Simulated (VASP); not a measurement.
# BeSe2 in VASP: notebook, part 2 of 2

VASP 6.6.1.

### 3 Single point, PBE

This run uses another cell than the first one, of 21.60 Å³/atom.

Input file INCAR:

```
SYSTEM = BeSe2
PREC = Accurate ; ENCUT = 600
EDIFF = 1E-6 ; ISMEAR = 0
SIGMA = 0.2 ; LREAL = .False.
LASPH = .True. ; NELM = 120
ALGO = Normal ; ISIF = 2
LWAVE = .False. ; LCHARG = .True.
GGA = PE ; LELF = .True.
LVHAR = .True. ; NBANDS = 14
GGA_COMPAT = .False.
```

Input file KPOINTS:

```
regular mesh
0
Gamma
  5 6 6
  0 0 0
```

Input file POSCAR:

```
BeSe2
1.0
    3.3443686799      0.0000000000      0.0000000000
    0.0000000000      2.7516742205      3.5211843034
    0.0000000000     -2.7516742205      3.5211843034
Be Se
1 2
Direct
    0.5000000000      0.4280940487      0.4280940487
    0.0000000000      0.1950115993      0.1950115993
    0.0000000000      0.6604523420      0.6604523420
```

Potentials or basis: VASP PAW PBE potentials, release 64 (Be, Se).

Run with:

```console
$ cat potpaw_PBE.64/Be/POTCAR potpaw_PBE.64/Se/POTCAR > POTCAR
$ mpirun -np 1 vasp_std > vasp.out
```

OUTCAR:

```text
SYSTEM = BeSe2
   PREC = Accurate
   ENCUT = 600
   EDIFF = 1E-6
   ISMEAR = 0
   LREAL = .False.
   LASPH = .True.
   NELM = 120
   ISIF = 2
   GGA = PE

 ion  position               nearest neighbor table
   1  0.500  0.428  0.428-   3 2.34   3 2.34   2 2.34   2 2.34
   2  0.000  0.195  0.195-   1 2.34   1 2.34   3 2.76   3 2.76
   3  0.000  0.660  0.660-   1 2.34   1 2.34   2 2.76   2 2.76

  LATTYP: Found a base centered orthorhombic cell.
 ALAT       =     5.5033484410
 B/A-ratio  =     1.2796515944
 C/A-ratio  =     0.6076970622

  Lattice vectors:

 A1 = (   0.0000000000,   2.7516742205,  -3.5211843034)
 A2 = (   0.0000000000,   2.7516742205,   3.5211843034)
 A3 = (   3.3443686799,   0.0000000000,   0.0000000000)

Analysis of symmetry for initial positions (statically):
=====================================================================
 Subroutine PRICEL returns:
 Original cell was already a primitive cell.

 Routine SETGRP: Setting up the symmetry group for a
 base centered orthorhombic supercell.

 Subroutine GETGRP returns: Found  4 space group operations
 (whereof  4 operations were pure point group operations)
 out of a pool of  8 trial point group operations.

[... 184 lines left out ...]
     11       8.9179      0.00000
     12      10.1669      0.00000
     13      10.3482      0.00000
     14      13.0277      0.00000
[... 377 lines left out ...]
      1      -9.8087      2.00000
      2      -9.0656      2.00000
      3      -1.9633      2.00000
      4      -1.0598      2.00000
      5      -0.9713      2.00000
      6       1.8281      2.00000
      7       2.1425      2.00000
      8       3.1608      1.71344
      9       5.0912      0.00000
     10       7.5833      0.00000
     11       9.5040      0.00000
     12      10.0380      0.00000
     13      11.5678      0.00000
     14      12.2719      0.00000

 [... further k-points ...]

------------------------ aborting loop because EDIFF is reached ----------------------------------------

  FORCE on cell =-STRESS in cart. coord.  units (eV):
  Direction    XX          YY          ZZ          XY          YZ          ZX
  --------------------------------------------------------------------------------------
  -------------------------------------------------------------------------------------
  Total       -0.1754261     -0.1340031     -0.0460165      0.0000000      0.0000000      0.0000000
  in kB       -4.3368547     -3.3128020     -1.1376125      0.0000000      0.0000000      0.0000000
  external PRESSURE =      -2.9290897 kB  Pullay stress =       0.0000000 kB

 VOLUME and BASIS-vectors are now :
 -----------------------------------------------------------------------------
  energy-cutoff  :      600.00
  volume of cell :       64.81
      direct lattice vectors                 reciprocal lattice vectors
     3.344368680  0.000000000  0.000000000     0.299010096  0.000000000  0.000000000
     0.000000000  2.751674220  3.521184303     0.000000000  0.181707557  0.141997679
     0.000000000 -2.751674220  3.521184303     0.000000000 -0.181707557  0.141997679

 POSITION                                       TOTAL-FORCE (eV/Angst)
 -----------------------------------------------------------------------------------
      1.67218      0.00000      3.01480         0.000000      0.000000     -0.007917
      0.00000      0.00000      1.37334         0.000000      0.000000      0.007887
      0.00000      0.00000      4.65115         0.000000      0.000000      0.000029
 -----------------------------------------------------------------------------------
    total drift:                                0.000000      0.000000      0.000022

  FREE ENERGIE OF THE ION-ELECTRON SYSTEM (eV)
  ---------------------------------------------------
  free  energy   TOTEN  =       -10.8975931296 eV

  energy  without entropy=      -10.8772653938  energy(sigma->0) =      -10.88742926
```

OSZICAR:

```text
N       E                     dE             d eps       ncg     rms          rms(c)
DAV:   1     0.569335087424E+02    0.56934E+02   -0.59920E+03  1092   0.925E+02
DAV:   2    -0.648774955061E+01   -0.63421E+02   -0.57853E+02  1456   0.146E+02
DAV:   3    -0.109961710426E+02   -0.45084E+01   -0.44631E+01  1470   0.433E+01
DAV:   4    -0.110392651943E+02   -0.43094E-01   -0.43073E-01  1236   0.495E+00
DAV:   5    -0.110395968966E+02   -0.33170E-03   -0.33169E-03  1512   0.441E-01    0.508E+00
DAV:   6    -0.109226173468E+02    0.11698E+00   -0.77244E-02  1230   0.165E+00    0.300E+00
DAV:   7    -0.108955011680E+02    0.27116E-01   -0.12277E-01  1356   0.201E+00    0.377E-01
DAV:   8    -0.108973360618E+02   -0.18349E-02   -0.11774E-02  1170   0.731E-01    0.140E-01
DAV:   9    -0.108975019473E+02   -0.16589E-03   -0.59209E-04  1350   0.183E-01    0.444E-02
DAV:  10    -0.108975795979E+02   -0.77651E-04   -0.21143E-04  1224   0.987E-02    0.194E-02
DAV:  11    -0.108975900488E+02   -0.10451E-04   -0.25208E-05  1422   0.312E-02    0.645E-03
DAV:  12    -0.108975923523E+02   -0.23035E-05   -0.46608E-06  1248   0.139E-02    0.447E-03
DAV:  13    -0.108975931296E+02   -0.77727E-06   -0.18031E-06  1254   0.836E-03
   1 F= -.10897593E+02 E0= -.10887429E+02  d E =-.203277E-01
```

stdout:

```text
POSCAR found type information on POSCAR BeSe
 POSCAR found :  2 types and       3 ions
 scaLAPACK will be used
 LDA part: xc-table for (Slater+PW92), standard interpolation
 POSCAR, INCAR and KPOINTS ok, starting setup
 FFT: planning ... GRIDC
 FFT: planning ... GRID_SOFT
 FFT: planning ... GRID
 WAVECAR not read
 entering main loop
```

Wall time 31 s (1 thread of Intel Xeon 8481C, shared host); peak memory 0.2 GiB.

What came out:

| Quantity | Value |
| --- | --- |
| Free energy | -10.8976 eV |
| Pressure | -0.3 GPa |
| Largest force | 0.008 eV/Å |
| Band gap on the k mesh | zero (bands 7 and 8 overlap by 2.08 eV) |

Forces on the atoms (eV/Å):
```
Be   0.000  0.000 -0.008
Se   0.000  0.000  0.008
Se   0.000  0.000  0.000
```

Stress tensor (GPa, compression positive):
```
-0.43  0.00  0.00
 0.00 -0.33  0.00
 0.00  0.00 -0.11
```

Caveat: the k points lie up to 0.38 Å⁻¹ apart, too coarse for converged energies and pressures of a metal.
